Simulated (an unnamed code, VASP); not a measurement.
One calculation of Si2C3, two programs

File INCAR:

```
SYSTEM = Si2C3
PREC = Accurate
ENCUT = 1300
EDIFF = 1E-7
ISMEAR = 0
SIGMA = 0.1
LREAL = .FALSE.
LASPH = .TRUE.
NELM = 120
ALGO = Normal
ISIF = 3
LWAVE = .FALSE.
LCHARG = .FALSE.
GGA = PE
IBRION = 2
NSW = 90
EDIFFG = -0.04
GGA_COMPAT = .FALSE.
NELMIN = 4
```

KPOINTS

```
Automatic mesh
0
G
  6 6 4
  0 0 0
```

Contents of POSCAR:

```
Si2C3
1.0
    3.8814227200      0.0000000000      0.0000000000
   -1.9407113600      3.3614106800      0.0000000000
    0.0000000000      0.0000000000      4.8143000500
Si C
2 3
Direct
    0.0000000000      0.0000000000      0.0000000000
    0.3333333300      0.6666666700      0.5000000000
    0.6666666700      0.3333333300      0.2422697800
    0.6666666700      0.3333333300      0.7577302200
    0.0000000000      0.0000000000      0.5000000000
```

Input for the unnamed code:

```yaml
crystal:
  lattice:
    - [3.88142272, 0.0, 0.0]
    - [-1.94071136, 3.36141068, 0.0]
    - [0.0, 0.0, 4.81430005]
  atoms:
    - { symbol: Si, position: [0.0, 0.0, 0.0] }
    - { symbol: Si, position: [0.33333333, 0.66666667, 0.5] }
    - { symbol: C, position: [0.66666667, 0.33333333, 0.24226978] }
    - { symbol: C, position: [0.66666667, 0.33333333, 0.75773022] }
    - { symbol: C, position: [0.0, 0.0, 0.5] }
basis:
  ecutwfc: 420
kpoints:
  mp_grid: { grid: [6, 6, 4] }
hamiltonian:
  xc: pbe
scf:
  occupations: { method: gaussian, width: 0.1 }
  lower_state_search: "off"
output:
  forces: true
  stress: true
  eigenvalues: true
relax:
  adjacent_minimum: "off"
  f_tol: 0.04
  max_steps: 70
  cell: { stress_tol: 0.4 }
```

Change from the starting cell: species swapped into the Co3Ge2 type (P-6m2, No. 187).

Alike in both runs: task relaxation of cell and atoms; functional PBE; k mesh 6 × 6 × 4; occupations gaussian, width 0.1 eV; no spin polarisation.

|  | VASP | unnamed code |
| --- | --- | --- |
| version | VASP 6.6.1 | unnamed code |
| potentials or method | VASP PAW PBE potentials, release 64 (Si, C_h) | scalar-relativistic, plane waves, PAW |
| plane-wave cutoff (eV) | 1300 | 420 |
| valence electrons in the cell | 20 | 20 |

|  | VASP | unnamed code | unnamed code less VASP |
| --- | --- | --- | --- |
| gap on the k mesh at the Fermi level, each at its own relaxed structure (eV) | none | none | - |
| relaxed volume (Å³/atom) | 12.82 | 14.97 | +2.147 |
| relaxed length of the cell vector where the two differ most in proportion (Å) | 7.818 | 9.101 | +1.2836 |

A gap of «none» marks a metal or a gap that the smearing closes. One of these differences is far larger than is usual between the two programs; its cause wasn't traced.

Run times:

- unnamed code: 155 s of wall time on 1 thread of an AMD EPYC (Zen 3), started by `dft run input.yaml --threads 1 --pin off --max-ram 2560MiB --backend cpu --events-out ev --progress --plain --runs-dir out`.

Each time is that of a single run on a host shared with other jobs, which can slow it. The unnamed code's time covers its whole relaxation, of 29 steps. The unnamed code was a development build. These times show the scale of the cost.
